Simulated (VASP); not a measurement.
# CuO (P1) in VASP: a series of runs

Aim: see how the results for CuO move with the level of theory and the settings. Levels: PBEsol, BLYP. Tasks: single point.

Everything below comes from runs of VASP 6.6.1. Logs are shortened: lines on timing, memory, paths and dates and some standing lists are left out, and cuts for length are marked.

### Step 1. The cell of the first run

The typed cell holds 2 atoms: a = 2.953 Å, b = 2.953 Å, c = 2.953 Å, α = 60.00°, β = 60.00°, γ = 60.00°.

### Step 2. Single point, PBEsol

The input, INCAR:

```
  PREC = Accurate
  ENCUT = 520
  EDIFF = 1E-6
  ISMEAR = -1
  SIGMA = 0.05
  LREAL = F
  LASPH = T
  NELM = 80
  ALGO = Normal
  ISIF = 2
  LWAVE = F
  LCHARG = T
  GGA = PS
  LELF = T
  LVHAR = T
  NBANDS = 16
```

The input, KPOINTS:

```
regular mesh
0
Gamma
  11 11 11
```

The input, POSCAR:

```
CuO
1.0
    0.0000000000      2.0879543312      2.0879543312
    2.0879543312      0.0000000000      2.0879543312
    2.0879543312      2.0879543312      0.0000000000
Cu O
1 1
Direct
    0.0294977200      0.0281008700      0.9080259900
    0.4705022800      0.4718991300      0.5919740100
```

Potentials or basis: VASP PAW PBE potentials, release 64 (Cu, O).

Command:

```bash
$ cat potpaw_PBE.64/Cu/POTCAR potpaw_PBE.64/O/POTCAR > POTCAR
$ mpirun -np 1 vasp_std > vasp.out
```

OUTCAR:

```text
PREC = Accurate
   ENCUT = 520
   EDIFF = 1E-6
   ISMEAR = -1
   LREAL = F
   LASPH = T
   NELM = 80
   ISIF = 2
   GGA = PS

 ion  position               nearest neighbor table
   1  0.029  0.028  0.908-   2 1.86   2 1.86   2 1.88   2 2.36   2 2.38
   2  0.471  0.472  0.592-   1 1.86   1 1.86   1 1.88   1 2.36   1 2.38

  LATTYP: Found a face centered cubic cell.
 ALAT       =     4.1759086624

  Lattice vectors:

 A1 = (   0.0000000000,   2.0879543312,   2.0879543312)
 A2 = (   2.0879543312,   0.0000000000,   2.0879543312)
 A3 = (   2.0879543312,   2.0879543312,   0.0000000000)

Analysis of symmetry for initial positions (statically):
=====================================================================
 Subroutine PRICEL returns:
 Original cell was already a primitive cell.

 Routine SETGRP: Setting up the symmetry group for a
 face centered cubic supercell.

 Subroutine GETGRP returns: Found  1 space group operations
 (whereof  1 operations were pure point group operations)
 out of a pool of 48 trial point group operations.

The static configuration has the point symmetry C_1 .

Analysis of symmetry for dynamics (positions and initial velocities):
=====================================================================
 Subroutine PRICEL returns:
 Original cell was already a primitive cell.

 Routine SETGRP: Setting up the symmetry group for a
 face centered cubic supercell.

 Subroutine GETGRP returns: Found  1 space group operations
 (whereof  1 operations were pure point group operations)
 out of a pool of 48 trial point group operations.

The dynamic configuration has the point symmetry C_1 .

 Subroutine INISYM returns: Found  1 space group operations
 (whereof  1 operations are pure point group operations),
 and found     1 'primitive' translations

----------------------------------------------------------------------------------------

                                     Primitive cell

  volume of cell :      18.2051

  direct lattice vectors                    reciprocal lattice vectors
     0.000000000  2.087954331  2.087954331    -0.239468839  0.239468839  0.239468839
     2.087954331  0.000000000  2.087954331     0.239468839 -0.239468839  0.239468839
     2.087954331  2.087954331  0.000000000     0.239468839  0.239468839 -0.239468839

  length of vectors
     2.952813333  2.952813333  2.952813333     0.414772196  0.414772196  0.414772196

[... 79 lines left out ...]
   NELM   =     80;   NELMIN=  2; NELMDL= -5     # of ELM steps
   EDIFF  = 0.1E-05   stopping-criterion for ELM
   LREAL  =      F    real-space projection
   EDIFFG = 0.1E-04   stopping-criterion for IOM
   NSW    =      0    number of steps for IOM
   IBRION =     -1    ionic relax: 0-MD 1-quasi-New 2-CG
   NFREE  =      0    steps in history (QN), initial steepest desc. (CG)
   ISIF   =      2    stress and relaxation
   ISYM   =      2    0-nonsym 1-usesym 2-fastsym
   POTIM  = 0.5000    time-step for ionic-motion
   TEBEG  =    0.0;   TEEND  =   0.0 temperature during run
   PSTRESS=    0.0 pullay stress
   NELECT =      17.0000    total number of electrons
   NUPDOWN=      -1.0000    fix difference up-down
   EMIN   =  10.00;   EMAX   =-10.00  energy-range for DOS
   EFERMI =   0.00;   METHOD = LEGACY
   ISMEAR =    -1;   SIGMA  =   0.05  broadening in eV -4-tet -1-fermi 0-gaus
   EFERMI_NEDOS =   21; number of points for ismear=-14 and -15
   IALGO  =     38    algorithm
   IMIX   =      4    mixing-type and parameters
     AMIX     =   0.40;   BMIX     =  1.00
     AMIX_MAG =   1.60;   BMIX_MAG =  1.00
  volume/ion in A,a.u.               =       9.10        61.43
  Fermi-wavevector in a.u.,A,eV,Ry     =   1.600148  3.023841 34.837357  2.560474
  Thomas-Fermi vector in A             =   2.697329
   LORBIT       =      0    0 simple, 1 ext, 2 COOP (PROOUT), +10 PAW based schemes
   GGA     = PS    functional components
   LHFCALC =     F    Hartree Fock is set to
   AEXX    =    0.0000 exact exchange contribution
   IVDW    =     0    specifies the selected vdW correction
   LEPSILON=     F    determine dielectric tensor
   LRPA    =     F    only Hartree local field effects (RPA)
 non-spin polarized calculation
  energy-cutoff  :      520.00
  volume of cell :       18.21
 maximum number of plane-waves:       531
 NGX is ok and might be reduce to    24

 number of electron      17.0000004 magnetization

 Free energy of the ion-electron system (eV)
  ---------------------------------------------------
  ext. energy  EPLUGINS =         0.00000000
  ---------------------------------------------------
  free energy    TOTEN  =       -10.00564473 eV

  energy without entropy =       -9.98623799  energy(sigma->0) =       -9.99594136

 E-fermi :   6.6040     XC(G=0): -12.8690

 val. band max:        6.6024177412   @ k =   0.0909  -0.1818  -0.0909
 cond. band min:       6.6054886288   @ k =   0.2727   0.0909   0.1818
 fundamental gap:      0.0030708876
 Fermi energy:         6.6039774870

 k-point     1 :       0.0000    0.0000    0.0000
  band No.  band energies     occupation
      1     -13.4421      2.00000
      2       1.7613      2.00000
      3       1.8185      2.00000
      4       2.4925      2.00000
      5       3.9496      2.00000
      6       3.9858      2.00000
[... 433 lines left out ...]
      3       1.7687      2.00000
      4       2.5125      2.00000
      5       3.9118      2.00000
      6       4.0245      2.00000
[... 8 lines left out ...]
     15      28.3537      0.00000
     16      30.2300      0.00000

 [... further k-points ...]

------------------------ aborting loop because EDIFF is reached ----------------------------------------

  FORCE on cell =-STRESS in cart. coord.  units (eV):
  Direction    XX          YY          ZZ          XY          YZ          ZX
  --------------------------------------------------------------------------------------
  -------------------------------------------------------------------------------------
  Total        2.4391471      2.3238457      1.9564924     -0.6213423      0.4932977      0.5204422
  in kB      214.6622127    204.5148727    172.1851814    -54.6825163     43.4136928     45.8025952
  external PRESSURE =     197.1207556 kB  Pullay stress =       0.0000000 kB

 VOLUME and BASIS-vectors are now :
 -----------------------------------------------------------------------------
  energy-cutoff  :      520.00
  volume of cell :       18.21
      direct lattice vectors                 reciprocal lattice vectors
     0.000000000  2.087954331  2.087954331    -0.239468839  0.239468839  0.239468839
     2.087954331  0.000000000  2.087954331     0.239468839 -0.239468839  0.239468839
     2.087954331  2.087954331  0.000000000     0.239468839  0.239468839 -0.239468839

 POSITION                                       TOTAL-FORCE (eV/Angst)
 -----------------------------------------------------------------------------------
      1.95459      1.95751      0.12026         0.780465      0.715019     -0.516918
      2.22132      2.21840      1.96769        -0.780465     -0.715019      0.516918
 -----------------------------------------------------------------------------------
    total drift:                                0.000135      0.000015      0.000534

  FREE ENERGIE OF THE ION-ELECTRON SYSTEM (eV)
  ---------------------------------------------------
  free  energy   TOTEN  =       -10.0056447332 eV

  energy  without entropy=       -9.9862379891  energy(sigma->0) =       -9.99594136
```

OSZICAR:

```text
N       E                     dE             d eps       ncg     rms          rms(c)
DAV:   1     0.842379272702E+02    0.84238E+02   -0.76547E+03 23208   0.166E+03
DAV:   2    -0.847675601752E+01   -0.92715E+02   -0.83007E+02 22624   0.286E+02
DAV:   3    -0.128608460640E+02   -0.43841E+01   -0.41860E+01 26968   0.628E+01
DAV:   4    -0.129023739176E+02   -0.41528E-01   -0.41513E-01 24240   0.591E+00
DAV:   5    -0.129029443312E+02   -0.57041E-03   -0.57041E-03 28944   0.728E-01    0.116E+01
DAV:   6    -0.114741268706E+02    0.14288E+01   -0.11969E+01 25432   0.118E+02    0.873E+00
DAV:   7    -0.100481697663E+02    0.14260E+01   -0.39946E+00 26568   0.866E+01    0.173E+00
DAV:   8    -0.100318393734E+02    0.16330E-01   -0.25058E-01 30152   0.571E+00    0.108E+00
DAV:   9    -0.100066865958E+02    0.25153E-01   -0.20490E-02 37976   0.514E+00    0.288E-01
DAV:  10    -0.100057666671E+02    0.91993E-03   -0.32305E-03 32872   0.143E+00    0.135E-01
DAV:  11    -0.100056378160E+02    0.12885E-03   -0.80142E-04 32696   0.473E-01    0.315E-02
DAV:  12    -0.100056459021E+02   -0.80861E-05   -0.35595E-05 33104   0.195E-01    0.214E-02
DAV:  13    -0.100056447890E+02    0.11131E-05   -0.12951E-05 33600   0.668E-02    0.251E-03
DAV:  14    -0.100056447332E+02    0.55797E-07   -0.21841E-07 13528   0.802E-03
   1 F= -.10005645E+02 E0= -.99959414E+01  d E =-.194067E-01
```

Run time: 1.7 min. Hardware: 1 thread of Intel Xeon Platinum 8375C at 2.90GHz (Ice Lake), shared host; peak memory 0.31 GiB.

Results:

| Item | Value |
| --- | --- |
| Free energy | -10.0056 eV |
| Pressure | 19.7 GPa |
| Largest force | 1.178 eV/Å |
| Band gap on the k mesh | zero (an odd number of electrons rules out a gap without spin polarisation) |

Forces on the atoms (eV/Å):
```
Cu   0.780  0.715 -0.517
O   -0.780 -0.715  0.517
```

Levels at points of the mesh, in eV from the Fermi level:
| k point | band 5 | band 6 | band 7 | band 8 | band 9 | band 10 | band 11 | band 12 | band 13 | band 14 |
| --- | --- | --- | --- | --- | --- | --- | --- | --- | --- | --- |
| (0.00, 0.00, 0.00) | -2.65 | -2.62 | -0.55 | -0.26 | -0.22 | 1.58 | 16.92 | 18.28 | 18.40 | 18.99 |

Caveat: the cell stands under pressure; the PAW data sets were made with another functional, which shifts forces and pressure a little; an odd number of electrons without spin polarisation forces a metal; a magnetic or distorted state may lie lower; semilocal functionals often make such compounds metallic where correlation or magnetic order opens a gap, which also shifts bond lengths.

### Step 3. Single point, BLYP

The input, INCAR:

```
SYSTEM = CuO
PREC = Accurate ; ENCUT = 520
EDIFF = 1E-7 ; ISMEAR = -1
SIGMA = 0.05 ; LREAL = .False.
LASPH = .True. ; NELM = 80
ALGO = Normal ; ISIF = 2
LWAVE = .False. ; LCHARG = .False.
GGA = B5 ; ALDAX = 1.0
AGGAX = 1.0 ; AGGAC = 1.0
ALDAC = 0.0 ; NBANDS = 16
```

The input, KPOINTS:

```
regular mesh
0
Gamma
  11 11 11
  0 0 0
```

POSCAR is that of step 2.

Potentials or basis: VASP PAW PBE potentials, release 64 (Cu, O).

Command:

```bash
$ cat potpaw_PBE.64/Cu/POTCAR potpaw_PBE.64/O/POTCAR > POTCAR
$ mpirun -np 1 vasp_std > vasp.out
```

OUTCAR:

```text
SYSTEM = CuO
   PREC = Accurate
   ENCUT = 520
   EDIFF = 1E-7
   ISMEAR = -1
   LREAL = .False.
   LASPH = .True.
   NELM = 80
   ISIF = 2
   GGA = B5

 ion  position               nearest neighbor table
   1  0.029  0.028  0.908-   2 1.86   2 1.86   2 1.88   2 2.36   2 2.38
   2  0.471  0.472  0.592-   1 1.86   1 1.86   1 1.88   1 2.36   1 2.38

  LATTYP: Found a face centered cubic cell.
 ALAT       =     4.1759086624

  Lattice vectors:

 A1 = (   0.0000000000,   2.0879543312,   2.0879543312)
 A2 = (   2.0879543312,   0.0000000000,   2.0879543312)
 A3 = (   2.0879543312,   2.0879543312,   0.0000000000)

Analysis of symmetry for initial positions (statically):
=====================================================================
 Subroutine PRICEL returns:
 Original cell was already a primitive cell.

 Routine SETGRP: Setting up the symmetry group for a
 face centered cubic supercell.

 Subroutine GETGRP returns: Found  1 space group operations
 (whereof  1 operations were pure point group operations)
 out of a pool of 48 trial point group operations.

The static configuration has the point symmetry C_1 .

Analysis of symmetry for dynamics (positions and initial velocities):
[... 158 lines left out ...]

 E-fermi :   7.0977     XC(G=0): -12.0340

 val. band max:        7.0955804072   @ k =  -0.0909   0.0909  -0.3636
 cond. band min:       7.1051609528   @ k =  -0.0909  -0.1818   0.2727
 fundamental gap:      0.0095805456
 Fermi energy:         7.0977415853

 k-point     1 :       0.0000    0.0000    0.0000
  band No.  band energies     occupation
      1     -12.8586      2.00000
      2       2.3060      2.00000
      3       2.3591      2.00000
      4       2.9921      2.00000
      5       4.4264      2.00000
      6       4.4634      2.00000
[... 433 lines left out ...]
      3       2.3133      2.00000
      4       3.0179      2.00000
      5       4.3911      2.00000
      6       4.5017      2.00000
[... 8 lines left out ...]
     15      29.4823      0.00000
     16      30.9625      0.00000

 [... further k-points ...]

------------------------ aborting loop because EDIFF is reached ----------------------------------------

  FORCE on cell =-STRESS in cart. coord.  units (eV):
  Direction    XX          YY          ZZ          XY          YZ          ZX
  --------------------------------------------------------------------------------------
  -------------------------------------------------------------------------------------
  Total        4.5914673      4.4659892      4.0657274     -0.7383175      0.5953458      0.6256201
  in kB      404.0816228    393.0386582    357.8127874    -64.9771668     52.3946440     55.0589989
  external PRESSURE =     384.9776895 kB  Pullay stress =       0.0000000 kB

 VOLUME and BASIS-vectors are now :
 -----------------------------------------------------------------------------
  energy-cutoff  :      520.00
  volume of cell :       18.21
      direct lattice vectors                 reciprocal lattice vectors
     0.000000000  2.087954331  2.087954331    -0.239468839  0.239468839  0.239468839
     2.087954331  0.000000000  2.087954331     0.239468839 -0.239468839  0.239468839
     2.087954331  2.087954331  0.000000000     0.239468839  0.239468839 -0.239468839

 POSITION                                       TOTAL-FORCE (eV/Angst)
 -----------------------------------------------------------------------------------
      1.95459      1.95751      0.12026         0.947283      0.873757     -0.649984
      2.22132      2.21840      1.96769        -0.947283     -0.873757      0.649984
 -----------------------------------------------------------------------------------
    total drift:                                0.000349      0.000229      0.000299

  FREE ENERGIE OF THE ION-ELECTRON SYSTEM (eV)
  ---------------------------------------------------
  free  energy   TOTEN  =        -8.0953647246 eV

  energy  without entropy=       -8.0759928628  energy(sigma->0) =       -8.08567879
```

stdout:

```text
POSCAR found type information on POSCAR CuO
 POSCAR found :  2 types and       2 ions
 scaLAPACK will be used
 -----------------------------------------------------------------------------
|                                                                             |
|                                                                             |
|     You enforced a specific xc type in the INCAR file but a different       |
|     I HOPE YOU KNOW WHAT YOU ARE DOING!                                     |
|                                                                             |
 -----------------------------------------------------------------------------

 LDA part: xc-table for (Slater(with rela. corr.)+VWN5), standard interpolation
 POSCAR, INCAR and KPOINTS ok, starting setup
 FFT: planning ... GRIDC
 FFT: planning ... GRID_SOFT
 FFT: planning ... GRID
 WAVECAR not read
 entering main loop
```

Run time: 2 min. Hardware: 1 thread of Intel Xeon Platinum 8375C at 2.90GHz (Ice Lake), shared host; peak memory 0.3 GiB.

What came out:

```
Free energy            : -8.0954 eV
Pressure               : 38.5 GPa
Largest force          : 1.443 eV/Å
Band gap on the k mesh : zero (an odd number of electrons rules out a gap without spin polarisation)
```

Forces in eV/Å, atoms in the order of the input:
```
Cu   0.947  0.874 -0.650
O   -0.947 -0.874  0.650
```

Levels at points of the mesh, in eV from the Fermi level:
```
           k point  band 7  band 8  band 9  band 10  band 11  band 12
(0.00, 0.00, 0.00)   -0.58   -0.26   -0.22     1.89    17.45    18.66
```

Caveat: the cell stands under pressure; the PAW data sets were made with another functional, which shifts forces and pressure a little; an odd number of electrons without spin polarisation forces a metal; a magnetic or distorted state may lie lower; semilocal functionals often make such compounds metallic where correlation or magnetic order opens a gap, which also shifts bond lengths.

(Continued in part 2 of 2.)
